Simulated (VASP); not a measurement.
# MgCd3O2 (P-3m1) in VASP: further runs, part 2 of 2

VASP 6.6.1. Earlier steps stand in the parts before.

**4. Single point, PBE**

This run uses another cell than the first one, of 15.26 Å³/atom.

Contents of INCAR:

```
PREC     = Accurate       # precision mode
ENCUT    = 600            # plane-wave cutoff, eV
EDIFF    = 1E-6           # SCF threshold, eV
ISMEAR   = 0              # smearing method
SIGMA    = 0.1            # smearing width, eV
LREAL    = F              # projectors in reciprocal space
LASPH    = T              # aspherical terms in the spheres
NELM     = 120            # most SCF steps
ALGO     = Normal         # electronic algorithm
ISIF     = 2              # what is computed and relaxed
LWAVE    = F              # write WAVECAR
LCHARG   = T              # write CHGCAR
GGA      = PE             # functional
LELF     = T              # ELF
LVHAR    = T            
NBANDS   = 34             # bands
GGA_COMPAT= F
```

Contents of KPOINTS:

```
Automatic mesh
0
Gamma
  6 6 2
```

Contents of POSCAR:

```
MgCd3O2
1.0
    3.2221198364      0.0000000000      0.0000000000
   -1.6110599182      2.7904376324      0.0000000000
    0.0000000000      0.0000000000     10.1832495820
Mg Cd O
1 3 2
Direct
    0.0000000000      0.0000000000      0.0000000000
    0.6666666667      0.3333333333      0.2621291786
    0.3333333333      0.6666666667      0.7378708214
    0.0000000000      0.0000000000      0.5000000000
    0.3333333333      0.6666666667      0.1120669724
    0.6666666667      0.3333333333      0.8879330276
```

Potentials or basis: VASP PAW PBE potentials, release 64 (Mg, Cd, O).

Launch:

```sh
cat potpaw_PBE.64/Mg/POTCAR potpaw_PBE.64/Cd/POTCAR potpaw_PBE.64/O/POTCAR > POTCAR
mpirun -np 1 vasp_std > vasp.out
```

OUTCAR:

```text
PREC = Accurate
   ENCUT = 600
   EDIFF = 1E-6
   ISMEAR = 0
   LREAL = F
   LASPH = T
   NELM = 120
   ISIF = 2
   GGA = PE

 ion  position               nearest neighbor table
   1  0.000  0.000  0.000-   5 2.18   6 2.18   6 2.18   5 2.18   6 2.18   5 2.18   2 3.25   3 3.25
                             3 3.25   2 3.25   2 3.25   3 3.25
   2  0.667  0.333  0.262-   5 2.41   5 2.41   5 2.41   4 3.05   4 3.05   4 3.05   1 3.25   1 3.25
                             1 3.25
   3  0.333  0.667  0.738-   6 2.41   6 2.41   6 2.41   4 3.05   4 3.05   4 3.05   1 3.25   1 3.25
                             1 3.25
   4  0.000  0.000  0.500-   2 3.05   3 3.05   2 3.05   3 3.05   2 3.05   3 3.05
   5  0.333  0.667  0.112-   1 2.18   1 2.18   1 2.18   2 2.41   2 2.41   2 2.41
   6  0.667  0.333  0.888-   1 2.18   1 2.18   1 2.18   3 2.41   3 2.41   3 2.41

  LATTYP: Found a hexagonal cell.
 ALAT       =     3.2221198364
 C/A-ratio  =     3.1604192578

  Lattice vectors:

 A1 = (   3.2221198364,   0.0000000000,   0.0000000000)
 A2 = (  -1.6110599182,   2.7904376324,   0.0000000000)
 A3 = (   0.0000000000,   0.0000000000,  10.1832495820)

Analysis of symmetry for initial positions (statically):
=====================================================================
 Subroutine PRICEL returns:
 Original cell was already a primitive cell.

 Routine SETGRP: Setting up the symmetry group for a
 hexagonal supercell.

 Subroutine GETGRP returns: Found 12 space group operations
 (whereof 12 operations were pure point group operations)
 out of a pool of 24 trial point group operations.

The static configuration has the point symmetry D_3d.

Analysis of symmetry for dynamics (positions and initial velocities):
=====================================================================
 Subroutine PRICEL returns:
 Original cell was already a primitive cell.

 Routine SETGRP: Setting up the symmetry group for a
 hexagonal supercell.

 Subroutine GETGRP returns: Found 12 space group operations
 (whereof 12 operations were pure point group operations)
[... 123 lines left out ...]
   LORBIT       =      0    0 simple, 1 ext, 2 COOP (PROOUT), +10 PAW based schemes
   GGA     = PE    functional components
   LHFCALC =     F    Hartree Fock is set to
   AEXX    =    0.0000 exact exchange contribution
   IVDW    =     0    specifies the selected vdW correction
   LEPSILON=     F    determine dielectric tensor
   LRPA    =     F    only Hartree local field effects (RPA)
 non-spin polarized calculation
 Gauss-broadening in eV      SIGMA  =   0.10
  energy-cutoff  :      600.00
  volume of cell :       91.56
 maximum number of plane-waves:      3080
 NGX is ok and might be reduce to    28

 number of electron      49.9999995 magnetization

 Free energy of the ion-electron system (eV)
  ---------------------------------------------------
  ext. energy  EPLUGINS =         0.00000000
  ---------------------------------------------------
  free energy    TOTEN  =       -20.52693217 eV

  energy without entropy =      -20.52000342  energy(sigma->0) =      -20.52346779

 E-fermi :   3.2935     XC(G=0): -11.0353

 val. band max:        3.2600184957   @ k =   0.3333   0.3333   0.5000
 cond. band min:       3.3571469510   @ k =   0.3333   0.3333   0.0000
 fundamental gap:      0.0971284554
 Fermi energy:         3.2935187044

 k-point     1 :       0.0000    0.0000    0.0000
  band No.  band energies     occupation
      1     -15.2034      2.00000
      2     -14.5544      2.00000
      3      -6.1348      2.00000
      4      -5.7994      2.00000
      5      -5.7994      2.00000
      6      -5.6635      2.00000
[... 507 lines left out ...]
     33      11.3903      0.00000
     34      11.7395      0.00000

------------------------ aborting loop because EDIFF is reached ----------------------------------------

  FORCE on cell =-STRESS in cart. coord.  units (eV):
  Direction    XX          YY          ZZ          XY          YZ          ZX
  --------------------------------------------------------------------------------------
  -------------------------------------------------------------------------------------
  Total       -0.1074057     -0.1074057     -0.2211596     -0.0000000      0.0000000      0.0000000
  in kB       -1.8794783     -1.8794783     -3.8700442     -0.0000000      0.0000000      0.0000000
  external PRESSURE =      -2.5430003 kB  Pullay stress =       0.0000000 kB

 VOLUME and BASIS-vectors are now :
 -----------------------------------------------------------------------------
  energy-cutoff  :      600.00
  volume of cell :       91.56
      direct lattice vectors                 reciprocal lattice vectors
     3.222119836  0.000000000  0.000000000     0.310354689  0.179183363  0.000000000
    -1.611059918  2.790437632  0.000000000     0.000000000  0.358366727  0.000000000
     0.000000000  0.000000000 10.183249582     0.000000000  0.000000000  0.098200480

 POSITION                                       TOTAL-FORCE (eV/Angst)
 -----------------------------------------------------------------------------------
      0.00000      0.00000      0.00000         0.000000      0.000000     -0.000000
      1.61106      0.93015      2.66933         0.000000      0.000000      0.077411
     -0.00000      1.86029      7.51392        -0.000000     -0.000000     -0.077411
      0.00000      0.00000      5.09162         0.000000      0.000000     -0.000000
     -0.00000      1.86029      1.14121        -0.000000      0.000000     -0.104522
      1.61106      0.93015      9.04204         0.000000      0.000000      0.104522
 -----------------------------------------------------------------------------------
    total drift:                                0.000000     -0.000000      0.000000

  FREE ENERGIE OF THE ION-ELECTRON SYSTEM (eV)
  ---------------------------------------------------
  free  energy   TOTEN  =       -20.5269321665 eV

  energy  without entropy=      -20.5200034166  energy(sigma->0) =      -20.52346779
```

OSZICAR:

```text
N       E                     dE             d eps       ncg     rms          rms(c)
DAV:   1     0.448002551759E+03    0.44800E+03   -0.28535E+04   952   0.163E+03
DAV:   2     0.206371913562E+01   -0.44594E+03   -0.41981E+03   984   0.410E+02
DAV:   3    -0.256638491346E+02   -0.27728E+02   -0.27453E+02  1154   0.107E+02
DAV:   4    -0.259486020753E+02   -0.28475E+00   -0.28440E+00  1050   0.106E+01
DAV:   5    -0.259495622891E+02   -0.96021E-03   -0.96003E-03  1110   0.612E-01    0.134E+01
DAV:   6    -0.204095457236E+02    0.55400E+01   -0.16578E+01  1484   0.537E+01    0.903E+00
DAV:   7    -0.206538367509E+02   -0.24429E+00   -0.42802E+00  1006   0.126E+01    0.611E+00
DAV:   8    -0.206255410350E+02    0.28296E-01   -0.15080E+00  1050   0.623E+00    0.224E+00
DAV:   9    -0.205308141553E+02    0.94727E-01   -0.25828E-01  1262   0.358E+00    0.531E-01
DAV:  10    -0.205295572545E+02    0.12569E-02   -0.32415E-02  1088   0.117E+00    0.392E-01
DAV:  11    -0.205269143751E+02    0.26429E-02   -0.12867E-02  1070   0.539E-01    0.862E-02
DAV:  12    -0.205269285312E+02   -0.14156E-04   -0.43510E-04  1116   0.156E-01    0.263E-02
DAV:  13    -0.205269322538E+02   -0.37226E-05   -0.31327E-05  1028   0.354E-02    0.850E-03
DAV:  14    -0.205269321665E+02    0.87324E-07   -0.49240E-06   988   0.144E-02
   1 F= -.20526932E+02 E0= -.20523468E+02  d E =-.692875E-02
```

It took 1.7 min on 1 thread of Intel Xeon (Emerald Rapids), shared host; peak memory 0.26 GiB.

Results:

| Property | Result |
| --- | --- |
| Free energy | -20.5269 eV |
| Pressure | -0.3 GPa |
| Largest force | 0.105 eV/Å |
| Band gap on the k mesh | zero (bands 25 and 26 overlap by 0.73 eV) |

Forces on the atoms (eV/Å):
```
Mg   0.000  0.000  0.000
Cd   0.000  0.000  0.077
Cd   0.000  0.000 -0.077
Cd   0.000  0.000  0.000
O    0.000  0.000 -0.105
O    0.000  0.000  0.105
```

Levels at points of the mesh, in eV from the Fermi level:
```tsv
k point	band 22	band 23	band 24	band 25	band 26	band 27	band 28	band 29
(0.00, 0.00, 0.00)	-2.46	-2.17	-2.06	-2.06	-0.66	2.83	4.61	8.51
(0.50, 0.00, 0.00)	-3.01	-2.47	-1.92	-1.29	0.34	1.47	3.79	4.05
(0.00, 0.00, 0.50)	-2.46	-2.46	-2.06	-2.06	0.77	1.51	5.30	7.83
(0.50, 0.00, 0.50)	-3.00	-2.48	-2.02	-1.54	0.75	1.46	3.74	3.83
```

Caveat: the k points lie up to 0.38 Å⁻¹ apart, too coarse for converged energies and pressures of a metal; semilocal functionals underestimate gaps, and a narrow one can read as zero.

**5. The runs side by side**

| cell | gap on the mesh (eV) | pressure (GPa) | largest force (eV/Å) |
| --- | --- | --- | --- |
| a = 3.220, b = 3.220, c = 10.141 Å, angles 90.0, 90.0, 120.0°, 6 atoms, atomic positions A | none | 0.2 | 0.09 |
| a = 3.318, b = 3.318, c = 9.147 Å, angles 90.0, 90.0, 120.0°, 6 atoms, atomic positions B | none | 6.2 | 0.36 |
| a = 3.222, b = 3.222, c = 10.183 Å, angles 90.0, 90.0, 120.0°, 6 atoms, atomic positions C | none | -0.3 | 0.10 |

Alike in all rows: task single point; level PBE; potentials or basis VASP PAW PBE potentials, release 64 (Mg, Cd, O); no spin polarisation; k mesh 6 × 6 × 2; cutoff (eV) 600; smearing gaussian 0.1 eV.

Caveats: all runs use coarse meshes; semilocal functionals underestimate gaps, and a narrow one can read as zero.

Absolute energies hang on the potentials; compare differences alone.

The gap in the log of VASP goes by the Fermi energy; the results here count the filled bands.